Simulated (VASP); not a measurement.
# Ba2CaCu2HgO6 (P4/mmm) in VASP: single point with LDA

Aim: the single point of Ba2CaCu2HgO6 with LDA.

Program: VASP 6.6.1. These are calculated values, not measurements. Logs are shortened: lines on timing, memory, paths and dates and some standing lists are left out, and cuts for length are marked.

## (1) The cell of the first run

It takes space group P4/mmm (No. 123, tetragonal). The conventional cell has a = 3.782 Å, b = 3.782 Å, c = 12.507 Å, α = 90.00°, β = 90.00°, γ = 90.00°. Within 3.5 Å of Ba (site symmetry 4mm) lie 8 O at 2.68 to 2.81 Å and 4 Cu at 3.32 Å and 1 Ca at 3.42 Å. Within 3.2 Å of Ca (site symmetry 4/mmm) lie 8 O at 2.43 Å and 8 Cu at 3.04 Å. Within 2.5 Å of Cu (site symmetry 4mm) lie 4 O at 1.89 Å. Within 2.6 Å of Hg (site symmetry 4/mmm) lie 2 O at 1.95 Å. Within 2.6 Å of O (site symmetry 4mm) lie 1 Hg at 1.95 Å. Within 2.5 Å of O (site symmetry 2mm) lie 2 Cu at 1.89 Å and 2 Ca at 2.43 Å.

## (2) Single point, LDA

File INCAR:

```
SYSTEM = Ba2CaCu2HgO6
PREC = Accurate ; ENCUT = 520
EDIFF = 1E-6 ; ISMEAR = -1
SIGMA = 0.1 ; LREAL = .False.
LASPH = .True. ; NELM = 100
ALGO = Normal ; ISIF = 2
LWAVE = .False. ; LCHARG = .False.
GGA = CA ; NBANDS = 62
```

File KPOINTS:

```
regular mesh
0
Gamma
  6 6 2
  0 0 0
```

File POSCAR:

```
Ba2CaCu2HgO6
1.0
    3.7823362866      0.0000000000      0.0000000000
    0.0000000000      3.7823362866      0.0000000000
    0.0000000000      0.0000000000     12.5073261261
Ba Ca Cu Hg O
2 1 2 1 6
Direct
    0.5000000000      0.5000000000      0.2264402771
    0.5000000000      0.5000000000      0.7735597229
    0.5000000000      0.5000000000      0.5000000000
    0.0000000000      0.0000000000      0.3842787058
    0.0000000000      0.0000000000      0.6157212942
    0.0000000000      0.0000000000      0.0000000000
    0.0000000000      0.0000000000      0.8436919364
    0.0000000000      0.0000000000      0.1563080636
    0.5000000000      0.0000000000      0.6220585273
    0.0000000000      0.5000000000      0.3779414727
    0.0000000000      0.5000000000      0.6220585273
    0.5000000000      0.0000000000      0.3779414727
```

Potentials or basis: VASP PAW LDA potentials, release 64 (Ba_sv, Ca_sv, Cu, Hg, O).

Started as:

```bash
$ cat potpaw_LDA.64/Ba_sv/POTCAR potpaw_LDA.64/Ca_sv/POTCAR potpaw_LDA.64/Cu/POTCAR potpaw_LDA.64/Hg/POTCAR potpaw_LDA.64/O/POTCAR > POTCAR
$ mpirun -np 1 vasp_std > vasp.out
```

OUTCAR:

```text
SYSTEM = Ba2CaCu2HgO6
   PREC = Accurate
   ENCUT = 520
   EDIFF = 1E-6
   ISMEAR = -1
   LREAL = .False.
   LASPH = .True.
   NELM = 100
   ISIF = 2
   GGA = CA

 ion  position               nearest neighbor table
   1  0.500  0.500  0.226-  10 2.68  12 2.68  12 2.68  10 2.68   8 2.81   8 2.81   8 2.81   8 2.81
                             4 3.32   4 3.32   4 3.32   4 3.32   3 3.42   6 3.90   6 3.90   6 3.90
   2  0.500  0.500  0.774-   9 2.68  11 2.68   9 2.68  11 2.68   7 2.81   7 2.81   7 2.81   7 2.81
                             5 3.32   5 3.32   5 3.32   5 3.32   3 3.42   6 3.90   6 3.90   6 3.90
   3  0.500  0.500  0.500-   9 2.43  10 2.43  11 2.43  12 2.43   9 2.43  12 2.43  10 2.43  11 2.43
                             1 3.42   2 3.42
   4  0.000  0.000  0.384-  10 1.89  12 1.89  10 1.89  12 1.89   1 3.32   1 3.32   1 3.32   1 3.32

   5  0.000  0.000  0.616-   9 1.89  11 1.89  11 1.89   9 1.89   2 3.32   2 3.32   2 3.32   2 3.32

   6  0.000  0.000  0.000-   7 1.95   8 1.95   1 3.90   2 3.90   1 3.90   2 3.90   1 3.90   2 3.90
                             1 3.90   2 3.90
   7  0.000  0.000  0.844-   6 1.95   2 2.81   2 2.81   2 2.81   2 2.81
   8  0.000  0.000  0.156-   6 1.95   1 2.81   1 2.81   1 2.81   1 2.81
   9  0.500  0.000  0.622-   5 1.89   5 1.89   3 2.43   3 2.43   2 2.68   2 2.68
  10  0.000  0.500  0.378-   4 1.89   4 1.89   3 2.43   3 2.43   1 2.68   1 2.68
  11  0.000  0.500  0.622-   5 1.89   5 1.89   3 2.43   3 2.43   2 2.68   2 2.68
  12  0.500  0.000  0.378-   4 1.89   4 1.89   3 2.43   3 2.43   1 2.68   1 2.68

  LATTYP: Found a simple tetragonal cell.
 ALAT       =     3.7823362866
 C/A-ratio  =     3.3067726343

  Lattice vectors:

 A1 = (   3.7823362866,   0.0000000000,   0.0000000000)
 A2 = (   0.0000000000,   3.7823362866,   0.0000000000)
 A3 = (   0.0000000000,   0.0000000000,  12.5073261261)

Analysis of symmetry for initial positions (statically):
=====================================================================
 Subroutine PRICEL returns:
 Original cell was already a primitive cell.

 Routine SETGRP: Setting up the symmetry group for a
 simple tetragonal supercell.

 Subroutine GETGRP returns: Found 16 space group operations
 (whereof 16 operations were pure point group operations)
 out of a pool of 16 trial point group operations.

The static configuration has the point symmetry D_4h.

Analysis of symmetry for dynamics (positions and initial velocities):
=====================================================================
 Subroutine PRICEL returns:
 Original cell was already a primitive cell.

 Routine SETGRP: Setting up the symmetry group for a
 simple tetragonal supercell.

 Subroutine GETGRP returns: Found 16 space group operations
 (whereof 16 operations were pure point group operations)
 out of a pool of 16 trial point group operations.

The dynamic configuration has the point symmetry D_4h.

 Subroutine INISYM returns: Found 16 space group operations
 (whereof 16 operations are pure point group operations),
 and found     1 'primitive' translations

----------------------------------------------------------------------------------------

                                     Primitive cell

  volume of cell :     178.9307

  direct lattice vectors                    reciprocal lattice vectors
     3.782336287  0.000000000  0.000000000     0.264386856  0.000000000  0.000000000
     0.000000000  3.782336287  0.000000000     0.000000000  0.264386856  0.000000000
     0.000000000  0.000000000 12.507326126     0.000000000  0.000000000  0.079953140

  length of vectors
     3.782336287  3.782336287 12.507326126     0.264386856  0.264386856  0.079953140

  position of ions in fractional coordinates (direct lattice)
     0.500000000  0.500000000  0.226440277
     0.500000000  0.500000000  0.773559723
     0.500000000  0.500000000  0.500000000
     0.000000000  0.000000000  0.384278706
     0.000000000  0.000000000  0.615721294
     0.000000000  0.000000000  0.000000000
     0.000000000  0.000000000  0.843691936
     0.000000000  0.000000000  0.156308064
     0.500000000  0.000000000  0.622058527
     0.000000000  0.500000000  0.377941473
     0.000000000  0.500000000  0.622058527
     0.500000000  0.000000000  0.377941473

  ion indices of the primitive-cell ions
   primitive index   ion index
                 1           1
                 2           2
                 3           3
                 4           4
                 5           5
                 6           6
                 7           7
                 8           8
                 9           9
                10          10
                11          11
                12          12

----------------------------------------------------------------------------------------

 KPOINTS: regular mesh

Automatic generation of k-mesh.
 Grid dimensions read from file:
 generate k-points for:    6    6    2

 Generating k-lattice:

  Cartesian coordinates                     Fractional coordinates (reciprocal lattice)
     0.044064476  0.000000000  0.000000000     0.166666667  0.000000000  0.000000000
     0.000000000  0.044064476  0.000000000     0.000000000  0.166666667  0.000000000
     0.000000000  0.000000000  0.039976570     0.000000000  0.000000000  0.500000000

  Length of vectors
     0.044064476  0.044064476  0.039976570

  Shift w.r.t. Gamma in fractional coordinates (k-lattice)
     0.000000000  0.000000000  0.000000000

 Subroutine IBZKPT returns following result:
 ===========================================

 Found     20 irreducible k-points:

 Following reciprocal coordinates:
            Coordinates               Weight
  0.000000  0.000000  0.000000      1.000000
  0.166667  0.000000  0.000000      4.000000
  0.333333  0.000000  0.000000      4.000000
  0.500000  0.000000  0.000000      2.000000
  0.166667  0.166667  0.000000      4.000000
  0.333333  0.166667  0.000000      8.000000
[... 12 lines left out ...]
  0.500000  0.333333  0.500000      4.000000
  0.500000  0.500000  0.500000      1.000000
   k-points           NKPTS =     20   k-points in BZ     NKDIM =     20   number of bands    NBANDS=     62
   number of dos      NEDOS =    301   number of ions     NIONS =     12
   total plane-waves  NPLWV =  75264
   dimension x,y,z NGX =    28 NGY =   28 NGZ =   96
   dimension x,y,z NGXF=    56 NGYF=   56 NGZF=  192
   ions per type =               2   1   2   1   6
   NGX,Y,Z   is equivalent  to a cutoff of  12.31, 12.31, 12.76 a.u.
   NGXF,Y,Z  is equivalent  to a cutoff of  24.61, 24.61, 25.52 a.u.
 SYSTEM =  Ba2CaCu2HgO6
   PREC   = accura    normal or accurate (medium, high low for compatibility)
   ISTART =      0    job   : 0-new  1-cont  2-samecut
   ICHARG =      2    charge: 1-file 2-atom 10-const
   ISPIN  =      1    spin polarized calculation?
   LNONCOLLINEAR =      F non collinear calculations
   LSORBIT =      F    spin-orbit coupling
   LASPH  =      T    aspherical Exc in radial PAW
   ENCUT  =  520.0 eV  38.22 Ry    6.18 a.u.   7.03  7.03 23.26*2*pi/ulx,y,z
   NELM   =    100;   NELMIN=  2; NELMDL= -5     # of ELM steps
   EDIFF  = 0.1E-05   stopping-criterion for ELM
   LREAL  =      F    real-space projection
   EDIFFG = 0.1E-04   stopping-criterion for IOM
   NSW    =      0    number of steps for IOM
   IBRION =     -1    ionic relax: 0-MD 1-quasi-New 2-CG
   NFREE  =      0    steps in history (QN), initial steepest desc. (CG)
   ISIF   =      2    stress and relaxation
   ISYM   =      2    0-nonsym 1-usesym 2-fastsym
   POTIM  = 0.5000    time-step for ionic-motion
   TEBEG  =    0.0;   TEEND  =   0.0 temperature during run
   PSTRESS=    0.0 pullay stress
   NELECT =     100.0000    total number of electrons
   NUPDOWN=      -1.0000    fix difference up-down
   EMIN   =  10.00;   EMAX   =-10.00  energy-range for DOS
   EFERMI =   0.00;   METHOD = LEGACY
   ISMEAR =    -1;   SIGMA  =   0.10  broadening in eV -4-tet -1-fermi 0-gaus
   EFERMI_NEDOS =   21; number of points for ismear=-14 and -15
   IALGO  =     38    algorithm
   IMIX   =      4    mixing-type and parameters
     AMIX     =   0.40;   BMIX     =  1.00
     AMIX_MAG =   1.60;   BMIX_MAG =  1.00
  volume/ion in A,a.u.               =      14.91       100.62
  Fermi-wavevector in a.u.,A,eV,Ry     =   1.348486  2.548270 24.741047  1.818416
  Thomas-Fermi vector in A             =   2.476151
   LORBIT       =      0    0 simple, 1 ext, 2 COOP (PROOUT), +10 PAW based schemes
   GGA     = CA    functional components
   LHFCALC =     F    Hartree Fock is set to
   AEXX    =    0.0000 exact exchange contribution
   IVDW    =     0    specifies the selected vdW correction
   LEPSILON=     F    determine dielectric tensor
   LRPA    =     F    only Hartree local field effects (RPA)
 non-spin polarized calculation
  energy-cutoff  :      520.00
  volume of cell :      178.93
 maximum number of plane-waves:      4848
   NGX = 15   NGY = 15   NGZ = 47

 number of electron     100.0000000 magnetization

 number of electron      99.9999941 magnetization

 Free energy of the ion-electron system (eV)
  ---------------------------------------------------
  ext. energy  EPLUGINS =         0.00000000
  ---------------------------------------------------
  free energy    TOTEN  =       -72.40349308 eV

  energy without entropy =      -72.32790091  energy(sigma->0) =      -72.36569700

 E-fermi :   3.7148     XC(G=0): -11.0340

 val. band max:        3.2590612898   @ k =   0.1667   0.1667   0.0000
 cond. band min:       3.7422748535   @ k =   0.5000   0.0000   0.0000
 fundamental gap:      0.4832135638
 Fermi energy:         3.7147530036

 k-point     1 :       0.0000    0.0000    0.0000
  band No.  band energies     occupation
      1     -34.3842      2.00000
      2     -22.7456      2.00000
      3     -22.7451      2.00000
      4     -16.4860      2.00000
      5     -15.7639      2.00000
      6     -15.7639      2.00000
[... 54 lines left out ...]
     61       9.6974      0.00000
     62      10.1419      0.00000

 k-point     2 :       0.1667    0.0000    0.0000
  band No.  band energies     occupation
      1     -34.3808      2.00000
      2     -22.7089      2.00000
      3     -22.7082      2.00000
      4     -16.4053      2.00000
      5     -15.9614      2.00000
      6     -15.7598      2.00000
[... 54 lines left out ...]
     61       9.9306      0.00000
     62       9.9367      0.00000

 k-point     3 :       0.3333    0.0000    0.0000
  band No.  band energies     occupation
      1     -34.3740      2.00000
      2     -22.6336      2.00000
      3     -22.6323      2.00000
      4     -16.2522      2.00000
      5     -16.2216      2.00000
      6     -15.7515      2.00000
[... 1094 lines left out ...]
     61       9.8040      0.00000
     62      10.2337      0.00000

 k-point    20 :       0.5000    0.5000    0.5000
  band No.  band energies     occupation
      1     -34.3576      2.00000
      2     -22.4705      2.00000
      3     -22.4689      2.00000
      4     -16.2837      2.00000
      5     -16.2837      2.00000
      6     -15.8408      2.00000
[... 54 lines left out ...]
     61       9.6368      0.00000
     62      10.1807      0.00000

------------------------ aborting loop because EDIFF is reached ----------------------------------------

  FORCE on cell =-STRESS in cart. coord.  units (eV):
  Direction    XX          YY          ZZ          XY          YZ          ZX
  --------------------------------------------------------------------------------------
  -------------------------------------------------------------------------------------
  Total        1.8452697      1.8452697      3.3135974      0.0000000      0.0000000      0.0000000
  in kB       16.5228772     16.5228772     29.6705486      0.0000000      0.0000000      0.0000000
  external PRESSURE =      20.9054343 kB  Pullay stress =       0.0000000 kB

 VOLUME and BASIS-vectors are now :
 -----------------------------------------------------------------------------
  energy-cutoff  :      520.00
  volume of cell :      178.93
      direct lattice vectors                 reciprocal lattice vectors
     3.782336287  0.000000000  0.000000000     0.264386856  0.000000000  0.000000000
     0.000000000  3.782336287  0.000000000     0.000000000  0.264386856  0.000000000
     0.000000000  0.000000000 12.507326126     0.000000000  0.000000000  0.079953140

 POSITION                                       TOTAL-FORCE (eV/Angst)
 -----------------------------------------------------------------------------------
      1.89117      1.89117      2.83216        -0.000000     -0.000000     -0.213742
      1.89117      1.89117      9.67516         0.000000      0.000000      0.213742
      1.89117      1.89117      6.25366         0.000000      0.000000     -0.000000
      0.00000      0.00000      4.80630         0.000000     -0.000000      0.020335
      0.00000      0.00000      7.70103        -0.000000     -0.000000     -0.020335
      0.00000      0.00000      0.00000         0.000000      0.000000     -0.000000
      0.00000      0.00000     10.55233         0.000000      0.000000     -0.413044
      0.00000      0.00000      1.95500        -0.000000      0.000000      0.413044
      1.89117      0.00000      7.78029        -0.000000     -0.000000     -0.090432
      0.00000      1.89117      4.72704        -0.000000      0.000000      0.090432
      0.00000      1.89117      7.78029         0.000000      0.000000     -0.090432
      1.89117      0.00000      4.72704         0.000000     -0.000000      0.090432
 -----------------------------------------------------------------------------------
    total drift:                               -0.000000     -0.000000      0.000000

  FREE ENERGIE OF THE ION-ELECTRON SYSTEM (eV)
  ---------------------------------------------------
  free  energy   TOTEN  =       -72.4034930823 eV

  energy  without entropy=      -72.3279009116  energy(sigma->0) =      -72.36569700
```

It took 3.8 min on 1 thread of Intel Xeon Platinum 8488C (Sapphire Rapids), shared host; peak memory 0.36 GiB.

What came out:

```yaml
Free_energy: -72.4035 eV
Pressure: 2.1 GPa
Largest_force: 0.413 eV/Å
Band_gap_on_the_k_mesh: zero (bands 50 and 51 overlap by 3.47 eV)
```

Forces in eV/Å, atoms in the order of the input:
```
Ba   0.000  0.000 -0.214
Ba   0.000  0.000  0.214
Ca   0.000  0.000  0.000
Cu   0.000  0.000  0.020
Cu   0.000  0.000 -0.020
Hg   0.000  0.000  0.000
O    0.000  0.000 -0.413
O    0.000  0.000  0.413
O    0.000  0.000 -0.090
O    0.000  0.000  0.090
O    0.000  0.000 -0.090
O    0.000  0.000  0.090
```

Stress tensor (GPa, compression positive):
```
1.65 0.00 0.00
0.00 1.65 0.00
0.00 0.00 2.97
```

Levels at points of the mesh, in eV from the Fermi level:
| k point | band 47 | band 48 | band 49 | band 50 | band 51 | band 52 | band 53 | band 54 |
| --- | --- | --- | --- | --- | --- | --- | --- | --- |
| (0.00, 0.00, 0.00) | -1.98 | -1.70 | -1.70 | -1.63 | -1.63 | 1.01 | 2.68 | 3.01 |
| (0.50, 0.00, 0.00) | -1.26 | -1.04 | -0.87 | -0.84 | -0.48 | 0.03 | 2.31 | 4.37 |
| (0.50, 0.50, 0.00) | -0.90 | -0.90 | -0.88 | 1.48 | 1.84 | 1.84 | 2.17 | 2.19 |
| (0.00, 0.00, 0.50) | -1.98 | -1.81 | -1.81 | -1.55 | -1.55 | 1.15 | 2.45 | 3.00 |
| (0.50, 0.00, 0.50) | -1.26 | -1.04 | -0.86 | -0.84 | -0.55 | 0.04 | 2.38 | 4.15 |
| (0.50, 0.50, 0.50) | -0.92 | -0.92 | -0.88 | 1.84 | 1.84 | 2.05 | 2.17 | 2.19 |

Caveat: spin-orbit coupling is left out, which moves the levels of the heavy elements; semilocal functionals often make such compounds metallic where correlation or magnetic order opens a gap, which also shifts bond lengths. With open d or f shells a metallic result of LDA can be an artefact of self-interaction; +U or a hybrid may open a gap.
